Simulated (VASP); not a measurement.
MgSe:

```
CELL_PARAMETERS angstrom
0.00000 2.73628 2.73628
2.73628 0.00000 2.73628
2.73628 2.73628 0.00000
ATOMIC_POSITIONS crystal
Mg 0.00000 0.00000 0.00000
Se 0.50000 0.50000 0.50000
```

Base run:

* Program: VASP 6.6.1
* Functional: PBE
* Potentials or basis: VASP PAW PBE potentials, release 64 (Mg, Se)
* Cutoff: 600 eV
* k mesh: 6 × 6 × 6
* Occupations: methfessel-paxton, width 0.2 eV
* Spin: no spin polarisation

Its results: band gap on the k mesh 1.78 eV (least direct gap 2.52 eV); pressure 1.1 GPa.

The run is repeated on the same cell with these changes: k mesh from 6 × 6 × 6 to 3 × 3 × 3; occupations from methfessel-paxton, width 0.2 eV to gaussian, width 0.01 eV. What comes out?

Band gap on the k mesh 2.47 eV; pressure 2.7 GPa.

Caveats: some runs use coarse meshes; an odd mesh through Γ misses points on the zone boundary, where band edges can lie (at least some runs).

Cost: of two timed runs behind this (PBE single point; inputs of 2 atoms), the shorter needed 5.6 s of wall time and the longer 7.3 s, on one MPI rank of Intel Xeon Platinum 8259CL (Skylake/Cascade Lake). The hosts were shared with other jobs, which can slow a run.
